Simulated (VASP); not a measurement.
## Bi: single point with PBE+D3(BJ)

The system is Bi.

```xyz
2
Lattice="2.2667 1.3087 3.8754 -2.2667 1.3087 3.8754 0.0000 -2.6174 3.8754" Properties=species:S:1:pos:R:3 pbc="T T T"
Bi    0.0000    0.0000    2.7656
Bi    0.0000    0.0000    8.8607
```

- Program: VASP 6.6.1
- Task: single point
- Functional: PBE
- Dispersion: D3(BJ)
- Potentials or basis: VASP PAW PBE potentials, release 64 (Bi_d)
- Cutoff: 500 eV
- k mesh: 12 × 12 × 12
- Occupations: fermi-dirac, width 0.15 eV
- Spin: no spin polarisation
- Dipole correction: no
- Further INCAR settings: ALGO = Normal; EDIFF = 1e-06; NBANDS = 22

The pressure is 0.0 GPa and the largest force is 0.006 eV/Å. The band gap on the k mesh is zero (bands 15 and 16 overlap by 0.21 eV). The dispersion energy per atom is -0.463 eV.

Forces on the atoms (eV/Å):
```
Bi   0.000  0.000  0.006
Bi   0.000  0.000 -0.006
```

Levels at points of the mesh, in eV from the Fermi level:
| k point | band 12 | band 13 | band 14 | band 15 | band 16 | band 17 | band 18 | band 19 |
| --- | --- | --- | --- | --- | --- | --- | --- | --- |
| (0.00, 0.00, 0.00) | -7.46 | -1.56 | -1.29 | -1.29 | 2.76 | 3.01 | 3.01 | 5.43 |
| (0.50, 0.00, 0.00) | -10.69 | -1.14 | -1.00 | -0.31 | -0.30 | 0.29 | 0.68 | 7.72 |
| (0.50, 0.50, 0.00) | -9.45 | -4.90 | -3.17 | -3.03 | 2.45 | 4.98 | 5.30 | 6.91 |
| (0.50, 0.50, 0.50) | -10.24 | -0.82 | -0.55 | -0.55 | 0.43 | 0.43 | 0.47 | 7.30 |

Wall time 6.1 min on 1 thread of Oxide Virtual Turin-like Processor (shared host), peak memory 0.32 GiB.

Caveat: spin-orbit coupling is left out, which moves the levels of the heavy elements.
